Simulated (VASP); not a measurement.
# Li3SeF (Pm-3m) in VASP: single point with PBE

Aim: the single point of Li3SeF with PBE.

All numbers are computed with VASP 6.6.1; they aren't measurements. Logs are shortened: lines on timing, memory, paths and dates and some standing lists are left out, and cuts for length are marked.

### 1 The cell of the first run

Symmetry: Pm-3m, No. 221, cubic system. The conventional cell has a = 3.996 Å, b = 3.996 Å, c = 3.996 Å, α = 90.00°, β = 90.00°, γ = 90.00°. Within 2.6 Å of Li (site symmetry 4/mmm) lie 2 F at 2.00 Å. Within 3.7 Å of Se (site symmetry m-3m) lie 12 Li at 2.83 Å and 8 F at 3.46 Å. Within 2.6 Å of F (site symmetry m-3m) lie 6 Li at 2.00 Å.

### 2 Single point, PBE

The input, INCAR:

```
PREC = Accurate
ENCUT = 750
EDIFF = 1E-6
ISMEAR = 0
SIGMA = 0.01
LREAL = False
LASPH = True
NELM = 120
ALGO = Normal
ISIF = 2
LWAVE = False
LCHARG = True
GGA = PE
LELF = True
LVHAR = True
NBANDS = 19
GGA_COMPAT = False
```

The input, KPOINTS:

```
Automatic mesh
0
Gamma
  6 6 6
```

The input, POSCAR:

```
Li3SeF
1.0
    3.9961860557      0.0000000000      0.0000000000
    0.0000000000      3.9961860557      0.0000000000
    0.0000000000      0.0000000000      3.9961860557
Li Se F
3 1 1
Direct
    0.5000000000      0.0000000000      0.0000000000
    0.0000000000      0.5000000000      0.0000000000
    0.0000000000      0.0000000000      0.5000000000
    0.5000000000      0.5000000000      0.5000000000
    0.0000000000      0.0000000000      0.0000000000
```

Potentials or basis: VASP PAW PBE potentials, release 64 (Li_sv, Se, F).

Command:

```sh
$ cat potpaw_PBE.64/Li_sv/POTCAR potpaw_PBE.64/Se/POTCAR potpaw_PBE.64/F/POTCAR > POTCAR
$ mpirun -np 1 vasp_std > vasp.out
```

OUTCAR:

```text
PREC = Accurate
   ENCUT = 750
   EDIFF = 1E-6
   ISMEAR = 0
   LREAL = False
   LASPH = True
   NELM = 120
   ISIF = 2
   GGA = PE

 ion  position               nearest neighbor table
   1  0.500  0.000  0.000-   5 2.00   5 2.00
   2  0.000  0.500  0.000-   5 2.00   5 2.00
   3  0.000  0.000  0.500-   5 2.00   5 2.00
   4  0.500  0.500  0.500-
   5  0.000  0.000  0.000-   1 2.00   2 2.00   3 2.00   3 2.00   2 2.00   1 2.00

  LATTYP: Found a simple cubic cell.
 ALAT       =     3.9961860557

  Lattice vectors:

 A1 = (   3.9961860557,   0.0000000000,   0.0000000000)
 A2 = (   0.0000000000,   3.9961860557,   0.0000000000)
 A3 = (   0.0000000000,   0.0000000000,   3.9961860557)

Analysis of symmetry for initial positions (statically):
=====================================================================
 Subroutine PRICEL returns:
 Original cell was already a primitive cell.

 Routine SETGRP: Setting up the symmetry group for a
 simple cubic supercell.

 Subroutine GETGRP returns: Found 48 space group operations
 (whereof 48 operations were pure point group operations)
 out of a pool of 48 trial point group operations.

The static configuration has the point symmetry O_h .

Analysis of symmetry for dynamics (positions and initial velocities):
=====================================================================
 Subroutine PRICEL returns:
 Original cell was already a primitive cell.

 Routine SETGRP: Setting up the symmetry group for a
 simple cubic supercell.

 Subroutine GETGRP returns: Found 48 space group operations
 (whereof 48 operations were pure point group operations)
 out of a pool of 48 trial point group operations.

The dynamic configuration has the point symmetry O_h .

 Subroutine INISYM returns: Found 48 space group operations
 (whereof 48 operations are pure point group operations),
 and found     1 'primitive' translations

----------------------------------------------------------------------------------------

                                     Primitive cell

  volume of cell :      63.8171

  direct lattice vectors                    reciprocal lattice vectors
     3.996186056  0.000000000  0.000000000     0.250238599  0.000000000  0.000000000
     0.000000000  3.996186056  0.000000000     0.000000000  0.250238599  0.000000000
     0.000000000  0.000000000  3.996186056     0.000000000  0.000000000  0.250238599

  length of vectors
     3.996186056  3.996186056  3.996186056     0.250238599  0.250238599  0.250238599

  position of ions in fractional coordinates (direct lattice)
     0.500000000  0.000000000  0.000000000
     0.000000000  0.500000000  0.000000000
     0.000000000  0.000000000  0.500000000
     0.500000000  0.500000000  0.500000000
     0.000000000  0.000000000  0.000000000

  ion indices of the primitive-cell ions
   primitive index   ion index
                 1           1
                 2           2
                 3           3
                 4           4
                 5           5

----------------------------------------------------------------------------------------

 KPOINTS: Automatic mesh

Automatic generation of k-mesh.
 Grid dimensions read from file:
 generate k-points for:    6    6    6

 Generating k-lattice:

  Cartesian coordinates                     Fractional coordinates (reciprocal lattice)
     0.041706433  0.000000000  0.000000000     0.166666667  0.000000000  0.000000000
     0.000000000  0.041706433  0.000000000     0.000000000  0.166666667  0.000000000
     0.000000000  0.000000000  0.041706433     0.000000000  0.000000000  0.166666667

  Length of vectors
     0.041706433  0.041706433  0.041706433

  Shift w.r.t. Gamma in fractional coordinates (k-lattice)
     0.000000000  0.000000000  0.000000000

 Subroutine IBZKPT returns following result:
 ===========================================

 Found     20 irreducible k-points:

 Following reciprocal coordinates:
            Coordinates               Weight
  0.000000  0.000000  0.000000      1.000000
  0.166667  0.000000  0.000000      6.000000
  0.333333  0.000000  0.000000      6.000000
  0.500000  0.000000  0.000000      3.000000
  0.166667  0.166667  0.000000     12.000000
  0.333333  0.166667  0.000000     24.000000
[... 12 lines left out ...]
  0.500000  0.500000  0.333333      6.000000
  0.500000  0.500000  0.500000      1.000000
   k-points           NKPTS =     20   k-points in BZ     NKDIM =     20   number of bands    NBANDS=     19
   number of dos      NEDOS =    301   number of ions     NIONS =      5
   total plane-waves  NPLWV =  46656
   dimension x,y,z NGX =    36 NGY =   36 NGZ =   36
   dimension x,y,z NGXF=    72 NGYF=   72 NGZF=   72
   ions per type =               3   1   1
   NGX,Y,Z   is equivalent  to a cutoff of  14.98, 14.98, 14.98 a.u.
   NGXF,Y,Z  is equivalent  to a cutoff of  29.95, 29.95, 29.95 a.u.
 SYSTEM =  unknown system
   PREC   = accura    normal or accurate (medium, high low for compatibility)
   ISTART =      0    job   : 0-new  1-cont  2-samecut
   ICHARG =      2    charge: 1-file 2-atom 10-const
   ISPIN  =      1    spin polarized calculation?
   LNONCOLLINEAR =      F non collinear calculations
   LSORBIT =      F    spin-orbit coupling
   LASPH  =      T    aspherical Exc in radial PAW
   ENCUT  =  750.0 eV  55.12 Ry    7.42 a.u.   8.92  8.92  8.92*2*pi/ulx,y,z
   NELM   =    120;   NELMIN=  2; NELMDL= -5     # of ELM steps
   EDIFF  = 0.1E-05   stopping-criterion for ELM
   LREAL  =      F    real-space projection
   EDIFFG = 0.1E-04   stopping-criterion for IOM
   NSW    =      0    number of steps for IOM
   IBRION =     -1    ionic relax: 0-MD 1-quasi-New 2-CG
   NFREE  =      0    steps in history (QN), initial steepest desc. (CG)
   ISIF   =      2    stress and relaxation
   ISYM   =      2    0-nonsym 1-usesym 2-fastsym
   POTIM  = 0.5000    time-step for ionic-motion
   TEBEG  =    0.0;   TEEND  =   0.0 temperature during run
   PSTRESS=    0.0 pullay stress
   NELECT =      22.0000    total number of electrons
   NUPDOWN=      -1.0000    fix difference up-down
   EMIN   =  10.00;   EMAX   =-10.00  energy-range for DOS
   EFERMI =   0.00;   METHOD = LEGACY
   ISMEAR =     0;   SIGMA  =   0.01  broadening in eV -4-tet -1-fermi 0-gaus
   EFERMI_NEDOS =   21; number of points for ismear=-14 and -15
   IALGO  =     38    algorithm
   IMIX   =      4    mixing-type and parameters
     AMIX     =   0.40;   BMIX     =  1.00
     AMIX_MAG =   1.60;   BMIX_MAG =  1.00
  volume/ion in A,a.u.               =      12.76        86.13
  Fermi-wavevector in a.u.,A,eV,Ry     =   1.147898  2.169213 17.927991  1.317670
  Thomas-Fermi vector in A             =   2.284576
   LORBIT       =      0    0 simple, 1 ext, 2 COOP (PROOUT), +10 PAW based schemes
   GGA     = PE    functional components
   LHFCALC =     F    Hartree Fock is set to
   AEXX    =    0.0000 exact exchange contribution
   IVDW    =     0    specifies the selected vdW correction
   LEPSILON=     F    determine dielectric tensor
   LRPA    =     F    only Hartree local field effects (RPA)
 non-spin polarized calculation
 Gauss-broadening in eV      SIGMA  =   0.01
  energy-cutoff  :      750.00
  volume of cell :       63.82
 maximum number of plane-waves:      3016
 NGX is ok and might be reduce to    36

 number of electron      21.9999981 magnetization

 Free energy of the ion-electron system (eV)
  ---------------------------------------------------
  ext. energy  EPLUGINS =         0.00000000
  ---------------------------------------------------
  free energy    TOTEN  =       -20.49896732 eV

  energy without entropy =      -20.49896732  energy(sigma->0) =      -20.49896732

 E-fermi :   2.7209     XC(G=0):  -9.2163

 val. band max:        2.6221342949   @ k =   0.5000   0.5000   0.0000
 cond. band min:       6.3688434389   @ k =   0.0000   0.0000   0.0000
 fundamental gap:      3.7467091440
 Fermi energy:         2.7209339177

 k-point     1 :       0.0000    0.0000    0.0000
  band No.  band energies     occupation
      1     -42.8538      2.00000
      2     -42.8023      2.00000
      3     -42.8023      2.00000
      4     -21.4951      2.00000
      5      -8.9949      2.00000
      6      -3.5218      2.00000
[... 11 lines left out ...]
     18      13.3156      0.00000
     19      13.3156      0.00000

 k-point     2 :       0.1667    0.0000    0.0000
  band No.  band energies     occupation
      1     -42.8506      2.00000
      2     -42.8051      2.00000
      3     -42.8022      2.00000
      4     -21.5018      2.00000
      5      -8.9605      2.00000
      6      -3.4929      2.00000
[... 11 lines left out ...]
     18      12.7985      0.00000
     19      12.7985      0.00000

 k-point     3 :       0.3333    0.0000    0.0000
  band No.  band energies     occupation
      1     -42.8426      2.00000
      2     -42.8124      2.00000
      3     -42.8021      2.00000
      4     -21.5153      2.00000
      5      -8.8890      2.00000
      6      -3.4340      2.00000
[... 11 lines left out ...]
     18      12.6940      0.00000
     19      12.6940      0.00000

 k-point     4 :       0.5000    0.0000    0.0000
  band No.  band energies     occupation
      1     -42.8363      2.00000
      2     -42.8182      2.00000
      3     -42.8021      2.00000
      4     -21.5220      2.00000
      5      -8.8519      2.00000
      6      -3.4039      2.00000
[... 319 lines left out ...]
     18      12.9367      0.00000
     19      15.7900      0.00000

 k-point    19 :       0.5000    0.5000    0.3333
  band No.  band energies     occupation
      1     -42.8181      2.00000
      2     -42.8178      2.00000
      3     -42.8178      2.00000
      4     -21.5715      2.00000
      5      -8.3132      2.00000
      6      -3.2636      2.00000
[... 11 lines left out ...]
     18      12.6998      0.00000
     19      17.1623      0.00000

 k-point    20 :       0.5000    0.5000    0.5000
  band No.  band energies     occupation
      1     -42.8177      2.00000
      2     -42.8177      2.00000
      3     -42.8177      2.00000
      4     -21.5786      2.00000
      5      -8.2287      2.00000
      6      -3.1920      2.00000
[... 11 lines left out ...]
     18      12.5152      0.00000
     19      17.5234      0.00000

------------------------ aborting loop because EDIFF is reached ----------------------------------------

  FORCE on cell =-STRESS in cart. coord.  units (eV):
  Direction    XX          YY          ZZ          XY          YZ          ZX
  --------------------------------------------------------------------------------------
  -------------------------------------------------------------------------------------
  Total       -0.0968848     -0.0968848     -0.0968848      0.0000000      0.0000000     -0.0000000
  in kB       -2.4323671     -2.4323671     -2.4323671      0.0000000      0.0000000     -0.0000000
  external PRESSURE =      -2.4323671 kB  Pullay stress =       0.0000000 kB

 VOLUME and BASIS-vectors are now :
 -----------------------------------------------------------------------------
  energy-cutoff  :      750.00
  volume of cell :       63.82
      direct lattice vectors                 reciprocal lattice vectors
     3.996186056  0.000000000  0.000000000     0.250238599  0.000000000  0.000000000
     0.000000000  3.996186056  0.000000000     0.000000000  0.250238599  0.000000000
     0.000000000  0.000000000  3.996186056     0.000000000  0.000000000  0.250238599

 POSITION                                       TOTAL-FORCE (eV/Angst)
 -----------------------------------------------------------------------------------
      1.99809      0.00000      0.00000         0.000000      0.000000      0.000000
      0.00000      1.99809      0.00000         0.000000      0.000000      0.000000
      0.00000      0.00000      1.99809         0.000000      0.000000      0.000000
      1.99809      1.99809      1.99809         0.000000      0.000000      0.000000
      0.00000      0.00000      0.00000         0.000000      0.000000      0.000000
 -----------------------------------------------------------------------------------
    total drift:                                0.000000      0.000000     -0.000000

  FREE ENERGIE OF THE ION-ELECTRON SYSTEM (eV)
  ---------------------------------------------------
  free  energy   TOTEN  =       -20.4989673223 eV

  energy  without entropy=      -20.4989673223  energy(sigma->0) =      -20.49896732
```

It took 31 s on 1 thread of Intel Xeon 8481C, shared host; peak memory 0.22 GiB.

Results:

```
Free energy            : -20.4990 eV
Pressure               : -0.2 GPa
Band gap on the k mesh : 3.75 eV (least direct gap 4.05 eV)
```
